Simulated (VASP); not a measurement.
# ZnSe (P1) in VASP: single point with PBE

Aim: the single point of ZnSe with PBE.

Everything below comes from runs of VASP 6.6.1. Logs are shortened: lines on timing, memory, paths and dates and some standing lists are left out, and cuts for length are marked.

## (1) The cell of the first run

The typed cell holds 16 atoms: a = 8.136 Å, b = 8.136 Å, c = 8.136 Å, α = 60.00°, β = 60.00°, γ = 60.00°.

## (2) Single point, PBE

Contents of INCAR:

```
ALGO = Normal
EDIFF = 1E-6
ENCUT = 520
GGA = PE
ISIF = 2
ISMEAR = -1
LASPH = T
LCHARG = F
LREAL = Auto
LWAVE = F
NBANDS = 86
NELM = 60
PREC = Accurate
SIGMA = 0.02
```

Contents of KPOINTS:

```
k-points
0
Gamma
  2 2 2
```

Contents of POSCAR:

```
ZnSe
1.0
    0.0000000000      5.7530190000      5.7530190000
    5.7530190000      0.0000000000      5.7530190000
    5.7530190000      5.7530190000      0.0000000000
Zn Se
8 8
Direct
    0.0148619360      0.0050644714     -0.0191061424
   -0.0043413728     -0.0032843625      0.5141171966
    0.0118446506      0.5028856154     -0.0027268292
    0.0026986700      0.4983872815      0.5112756450
    0.4936337773     -0.0081669294      0.0043254681
    0.5093596075     -0.0010162490      0.4965256503
    0.5069016807      0.4957819538     -0.0027484700
    0.4965301696      0.5172990911      0.4847043787
    0.1198565484      0.1307303174      0.1345915944
    0.1337229201      0.1252044361      0.6186512681
    0.1376197437      0.6269383084      0.1278667774
    0.1264698587      0.6225865932      0.6295657115
    0.6145605464      0.1299283906      0.1205489674
    0.6197319181      0.1383154653      0.6191049430
    0.6355693419      0.6205408847      0.1197735485
    0.6187212314      0.6239701277      0.6247603215
```

Potentials or basis: VASP PAW PBE potentials, release 64 (Zn, Se).

Started as:

```console
$ cat potpaw_PBE.64/Zn/POTCAR potpaw_PBE.64/Se/POTCAR > POTCAR
$ mpirun -np 1 vasp_std > vasp.out
```

OUTCAR:

```text
EDIFF = 1E-6
   ENCUT = 520
   GGA = PE
   ISIF = 2
   ISMEAR = -1
   LASPH = T
   LREAL = Auto
   NELM = 60
   PREC = Accurate

 ion  position               nearest neighbor table
   1  0.015  0.005  0.981-  10 2.41  11 2.52   9 2.56  13 2.66
   2  0.996  0.997  0.514-  10 2.47  12 2.49  14 2.50   9 2.52
   3  0.012  0.503  0.997-  12 2.44   9 2.48  15 2.50  11 2.53
   4  0.003  0.498  0.511-  12 2.43  10 2.48  11 2.55  16 2.55
   5  0.494  0.992  0.004-  15 2.47   9 2.49  13 2.49  14 2.56
   6  0.509  0.999  0.497-  14 2.48  16 2.49  10 2.50  13 2.50
[... 8 lines left out ...]
  15  0.636  0.621  0.120-   8 2.43   5 2.47   7 2.50   3 2.50
  16  0.619  0.624  0.625-   8 2.45   7 2.48   6 2.49   4 2.55

  LATTYP: Found a face centered cubic cell.
 ALAT       =    11.5060380000

  Lattice vectors:

 A1 = (   0.0000000000,   5.7530190000,   5.7530190000)
 A2 = (   5.7530190000,   0.0000000000,   5.7530190000)
 A3 = (   5.7530190000,   5.7530190000,   0.0000000000)

Analysis of symmetry for initial positions (statically):
=====================================================================
 Subroutine PRICEL returns:
 Original cell was already a primitive cell.

 Routine SETGRP: Setting up the symmetry group for a
 face centered cubic supercell.

 Subroutine GETGRP returns: Found  1 space group operations
 (whereof  1 operations were pure point group operations)
 out of a pool of 48 trial point group operations.

The static configuration has the point symmetry C_1 .

Analysis of symmetry for dynamics (positions and initial velocities):
=====================================================================
 Subroutine PRICEL returns:
 Original cell was already a primitive cell.

 Routine SETGRP: Setting up the symmetry group for a
 face centered cubic supercell.

 Subroutine GETGRP returns: Found  1 space group operations
 (whereof  1 operations were pure point group operations)
 out of a pool of 48 trial point group operations.

The dynamic configuration has the point symmetry C_1 .

 Subroutine INISYM returns: Found  1 space group operations
 (whereof  1 operations are pure point group operations),
 and found     1 'primitive' translations

----------------------------------------------------------------------------------------

                                     Primitive cell

  volume of cell :     380.8180

  direct lattice vectors                    reciprocal lattice vectors
     0.000000000  5.753019000  5.753019000    -0.086910890  0.086910890  0.086910890
     5.753019000  0.000000000  5.753019000     0.086910890 -0.086910890  0.086910890
     5.753019000  5.753019000  0.000000000     0.086910890  0.086910890 -0.086910890

  length of vectors
     8.135997494  8.135997494  8.135997494     0.150534077  0.150534077  0.150534077

  position of ions in fractional coordinates (direct lattice)
     0.014861936  0.005064471  0.980893858
     0.995658627  0.996715638  0.514117197
     0.011844651  0.502885615  0.997273171
     0.002698670  0.498387282  0.511275645
     0.493633777  0.991833071  0.004325468
     0.509359608  0.998983751  0.496525650
[... 8 lines left out ...]
     0.635569342  0.620540885  0.119773548
     0.618721231  0.623970128  0.624760321

  ion indices of the primitive-cell ions
   primitive index   ion index
                 1           1
                 2           2
                 3           3
                 4           4
                 5           5
                 6           6
[... 8 lines left out ...]
                15          15
                16          16

----------------------------------------------------------------------------------------

 KPOINTS: k-points

Automatic generation of k-mesh.
 Grid dimensions read from file:
 generate k-points for:    2    2    2

 Generating k-lattice:

  Cartesian coordinates                     Fractional coordinates (reciprocal lattice)
    -0.043455445  0.043455445  0.043455445     0.500000000  0.000000000  0.000000000
     0.043455445 -0.043455445  0.043455445     0.000000000  0.500000000  0.000000000
     0.043455445  0.043455445 -0.043455445     0.000000000  0.000000000  0.500000000

  Length of vectors
     0.075267038  0.075267038  0.075267038

  Shift w.r.t. Gamma in fractional coordinates (k-lattice)
     0.000000000  0.000000000  0.000000000

 Subroutine IBZKPT returns following result:
 ===========================================

 Found      8 irreducible k-points:

 Following reciprocal coordinates:
            Coordinates               Weight
  0.000000  0.000000  0.000000      1.000000
  0.500000  0.000000  0.000000      1.000000
  0.000000  0.500000  0.000000      1.000000
  0.000000  0.000000  0.500000      1.000000
  0.500000  0.500000  0.500000      1.000000
  0.500000  0.500000  0.000000      1.000000
  0.000000  0.500000  0.500000      1.000000
  0.500000  0.000000  0.500000      1.000000
   k-points           NKPTS =      8   k-points in BZ     NKDIM =      8   number of bands    NBANDS=     86
   number of dos      NEDOS =    301   number of ions     NIONS =     16
   total plane-waves  NPLWV = 262144
   dimension x,y,z NGX =    64 NGY =   64 NGZ =   64
   dimension x,y,z NGXF=   128 NGYF=  128 NGZF=  128
   ions per type =               8   8
   NGX,Y,Z   is equivalent  to a cutoff of  13.08, 13.08, 13.08 a.u.
   NGXF,Y,Z  is equivalent  to a cutoff of  26.15, 26.15, 26.15 a.u.
 SYSTEM =  unknown system
   PREC   = accura    normal or accurate (medium, high low for compatibility)
   ISTART =      0    job   : 0-new  1-cont  2-samecut
   ICHARG =      2    charge: 1-file 2-atom 10-const
   ISPIN  =      1    spin polarized calculation?
   LNONCOLLINEAR =      F non collinear calculations
   LSORBIT =      F    spin-orbit coupling
   LASPH  =      T    aspherical Exc in radial PAW
   ENCUT  =  520.0 eV  38.22 Ry    6.18 a.u.  15.13 15.13 15.13*2*pi/ulx,y,z
   NELM   =     60;   NELMIN=  2; NELMDL= -5     # of ELM steps
   EDIFF  = 0.1E-05   stopping-criterion for ELM
   LREAL  =      T    real-space projection
   EDIFFG = 0.1E-04   stopping-criterion for IOM
   NSW    =      0    number of steps for IOM
   IBRION =     -1    ionic relax: 0-MD 1-quasi-New 2-CG
   NFREE  =      0    steps in history (QN), initial steepest desc. (CG)
   ISIF   =      2    stress and relaxation
   ISYM   =      2    0-nonsym 1-usesym 2-fastsym
   POTIM  = 0.5000    time-step for ionic-motion
   TEBEG  =    0.0;   TEEND  =   0.0 temperature during run
   PSTRESS=    0.0 pullay stress
   NELECT =     144.0000    total number of electrons
   NUPDOWN=      -1.0000    fix difference up-down
   EMIN   =  10.00;   EMAX   =-10.00  energy-range for DOS
   EFERMI =   0.00;   METHOD = LEGACY
   ISMEAR =    -1;   SIGMA  =   0.02  broadening in eV -4-tet -1-fermi 0-gaus
   EFERMI_NEDOS =   21; number of points for ismear=-14 and -15
   IALGO  =     38    algorithm
   IMIX   =      4    mixing-type and parameters
     AMIX     =   0.40;   BMIX     =  1.00
     AMIX_MAG =   1.60;   BMIX_MAG =  1.00
  volume/ion in A,a.u.               =      23.80       160.62
  Fermi-wavevector in a.u.,A,eV,Ry     =   1.183831  2.237117 19.067977  1.401457
  Thomas-Fermi vector in A             =   2.320058
   LORBIT       =      0    0 simple, 1 ext, 2 COOP (PROOUT), +10 PAW based schemes
   GGA     = PE    functional components
   LHFCALC =     F    Hartree Fock is set to
   AEXX    =    0.0000 exact exchange contribution
   IVDW    =     0    specifies the selected vdW correction
   LEPSILON=     F    determine dielectric tensor
   LRPA    =     F    only Hartree local field effects (RPA)
 non-spin polarized calculation
  energy-cutoff  :      520.00
  volume of cell :      380.82
 maximum number of plane-waves:     10272
 NGX is ok and might be reduce to    64
   NGX = 31   NGY = 31   NGZ = 31

 number of electron     143.9999986 magnetization

 Free energy of the ion-electron system (eV)
  ---------------------------------------------------
  ext. energy  EPLUGINS =         0.00000000
  ---------------------------------------------------
  free energy    TOTEN  =       -47.53439085 eV

  energy without entropy =      -47.53439085  energy(sigma->0) =      -47.53439085

 E-fermi :   1.8003     XC(G=0):  -9.1067

 val. band max:        1.3157726856   @ k =   0.0000   0.0000   0.0000
 cond. band min:       2.3529357758   @ k =   0.0000   0.0000   0.0000
 fundamental gap:      1.0371630902
 Fermi energy:         1.8003083137

 k-point     1 :       0.0000    0.0000    0.0000
  band No.  band energies     occupation
      1     -11.7506      2.00000
      2     -11.1539      2.00000
      3     -11.1242      2.00000
      4     -10.9458      2.00000
      5     -10.8647      2.00000
      6     -10.8025      2.00000
[... 76 lines left out ...]
     83       4.7824      0.00000
     84       7.0343      0.00000

 k-point     2 :       0.5000    0.0000    0.0000
  band No.  band energies     occupation
      1     -11.4985      2.00000
      2     -11.3627      2.00000
      3     -11.1071      2.00000
      4     -10.9408      2.00000
      5     -10.8738      2.00000
      6     -10.7977      2.00000
[... 511 lines left out ...]
     83       6.7655      0.00000
     84       6.8824      0.00000

 k-point     8 :       0.5000    0.0000    0.5000
  band No.  band energies     occupation
      1     -11.4433      2.00000
      2     -11.1910      2.00000
      3     -11.1686      2.00000
      4     -11.0854      2.00000
      5     -10.9405      2.00000
      6     -10.8798      2.00000
[... 76 lines left out ...]
     83       6.7339      0.00000
     84       6.8560      0.00000
 [bands above 84 left out]

------------------------ aborting loop because EDIFF is reached ----------------------------------------

  FORCE on cell =-STRESS in cart. coord.  units (eV):
  Direction    XX          YY          ZZ          XY          YZ          ZX
  --------------------------------------------------------------------------------------
  -------------------------------------------------------------------------------------
  Total        0.0864394     -0.0368354      0.0496987      0.3573328     -0.3960941      0.1221400
  in kB        0.3636678     -0.1549739      0.2090922      1.5033704     -1.6664471      0.5138674
  external PRESSURE =       0.1392620 kB  Pullay stress =       0.0000000 kB

 VOLUME and BASIS-vectors are now :
 -----------------------------------------------------------------------------
  energy-cutoff  :      520.00
  volume of cell :      380.82
      direct lattice vectors                 reciprocal lattice vectors
     0.000000000  5.753019000  5.753019000    -0.086910890  0.086910890  0.086910890
     5.753019000  0.000000000  5.753019000     0.086910890 -0.086910890  0.086910890
     5.753019000  5.753019000  0.000000000     0.086910890  0.086910890 -0.086910890

 POSITION                                       TOTAL-FORCE (eV/Angst)
 -----------------------------------------------------------------------------------
      5.67224      5.72860      0.11464         0.584710      0.229485     -0.451133
      8.69185      8.68577     11.46217        -0.036210     -0.332918      0.007410
      8.63044      5.80547      2.96125         0.241084      0.325079     -0.041188
      5.80861      2.95690      2.88276        -0.166672     -0.495416     -0.124375
      5.73092      2.86477      8.54592         0.068082     -0.197416      0.267434
      8.60369      5.78688      8.67753        -0.104602     -0.032373      0.122996
[... 8 lines left out ...]
      4.25904      4.34550      7.22643        -0.047157     -0.226492      0.149819
      7.18397      7.15377      7.14923        -0.024672      0.264222      0.506862
 -----------------------------------------------------------------------------------
    total drift:                               -0.008572     -0.005888      0.000050

  FREE ENERGIE OF THE ION-ELECTRON SYSTEM (eV)
  ---------------------------------------------------
  free  energy   TOTEN  =       -47.5343908500 eV

  energy  without entropy=      -47.5343908500  energy(sigma->0) =      -47.53439085
```

Run time: 11 min. Hardware: 1 thread of Intel Xeon Platinum 8375C at 2.90GHz (Ice Lake), shared host; peak memory 0.63 GiB.

What came out:

| Property | Result |
| --- | --- |
| Free energy | -47.5344 eV |
| Pressure | 0.0 GPa |
| Largest force | 0.802 eV/Å |
| Band gap on the k mesh | 1.04 eV |

Forces on the atoms (eV/Å):
```
Zn   0.585  0.229 -0.451
Zn  -0.036 -0.333  0.007
Zn   0.241  0.325 -0.041
Zn  -0.167 -0.495 -0.124
Zn   0.068 -0.197  0.267
Zn  -0.105 -0.032  0.123
Zn   0.056 -0.040  0.017
Zn  -0.115  0.284 -0.193
Se  -0.377 -0.113 -0.213
Se   0.050 -0.112  0.049
Se   0.207 -0.357 -0.268
Se   0.157 -0.144  0.193
Se  -0.448  0.633  0.205
Se  -0.044  0.316 -0.228
Se  -0.047 -0.226  0.150
Se  -0.025  0.264  0.507
```

Levels at points of the mesh, in eV from the valence-band top:
| k point | band 68 | band 69 | band 70 | band 71 | band 72 | band 73 | band 74 | band 75 | band 76 | band 77 |
| --- | --- | --- | --- | --- | --- | --- | --- | --- | --- | --- |
| (0.00, 0.00, 0.00) | -0.77 | -0.75 | -0.06 | -0.05 | 0.00 | 1.04 | 2.34 | 2.38 | 2.40 | 2.43 |
| (0.50, 0.00, 0.00) | -1.43 | -0.54 | -0.53 | -0.43 | -0.41 | 2.50 | 2.57 | 3.55 | 3.58 | 3.59 |
| (0.00, 0.50, 0.00) | -1.35 | -0.56 | -0.53 | -0.44 | -0.36 | 2.46 | 2.65 | 3.52 | 3.53 | 3.60 |
| (0.00, 0.00, 0.50) | -1.41 | -0.58 | -0.52 | -0.45 | -0.35 | 2.47 | 2.63 | 3.43 | 3.55 | 3.62 |
| (0.50, 0.50, 0.50) | -1.37 | -0.52 | -0.50 | -0.49 | -0.37 | 2.51 | 2.61 | 3.52 | 3.57 | 3.63 |
| (0.50, 0.50, 0.00) | -1.18 | -0.93 | -0.90 | -0.82 | -0.77 | 3.69 | 3.69 | 3.82 | 3.86 | 3.88 |
| (0.00, 0.50, 0.50) | -1.18 | -0.92 | -0.90 | -0.86 | -0.73 | 3.65 | 3.69 | 3.81 | 3.89 | 3.92 |
| (0.50, 0.00, 0.50) | -1.12 | -0.96 | -0.88 | -0.81 | -0.77 | 3.63 | 3.69 | 3.83 | 3.89 | 3.94 |

Caveat: the k points lie up to 0.47 Å⁻¹ apart; the atoms stand as in a frame of molecular dynamics.
